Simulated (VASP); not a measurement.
Write the native input for VASP 6.6.1 that does the following.

- Task: single point
- Functional: PBE
- Potentials or basis: VASP PAW PBE potentials, release 64 (Pb_d, Te)
- Cutoff: 500 eV
- k mesh: 8 × 8 × 8
- Occupations: gaussian, width 0.02 eV
- Spin: no spin polarisation
- Dipole correction: no
- Further INCAR settings: ALGO = Normal; EDIFF = 1e-06; NBANDS = 17

The structure of TePb lies in POSCAR:

```
TePb
1.0
    0.0000000000      3.2849854517      3.2849854517
    3.2849854517      0.0000000000      3.2849854517
    3.2849854517      3.2849854517      0.0000000000
Pb Te
1 1
Direct
    0.0000000000      0.0000000000      0.0000000000
    0.5000000000      0.5000000000      0.5000000000
```

One way to write it, as run:

INCAR

```
PREC = Accurate ; ENCUT = 500
EDIFF = 1E-6 ; ISMEAR = 0
SIGMA = 0.02 ; LREAL = F
LASPH = T ; NELM = 120
ALGO = Normal ; ISIF = 2
LWAVE = F ; LCHARG = F
GGA = PE ; NBANDS = 17
GGA_COMPAT = F
```

KPOINTS

```
Automatic mesh
0
Gamma
  8 8 8
```

Potentials or basis: VASP PAW PBE potentials, release 64 (Pb_d, Te).

Run with:

```bash
$ cat potpaw_PBE.64/Pb_d/POTCAR potpaw_PBE.64/Te/POTCAR > POTCAR
$ mpirun -np 1 vasp_std > vasp.out
```

Results of the run:

```yaml
Pressure: -0.1 GPa
Band_gap_on_the_k_mesh: 0.83 eV
```

Caveat: spin-orbit coupling is left out, which moves the levels of the heavy elements.

Run time: 62 s on 1 thread of Intel Xeon 8481C (shared host), peak memory 0.21 GiB.
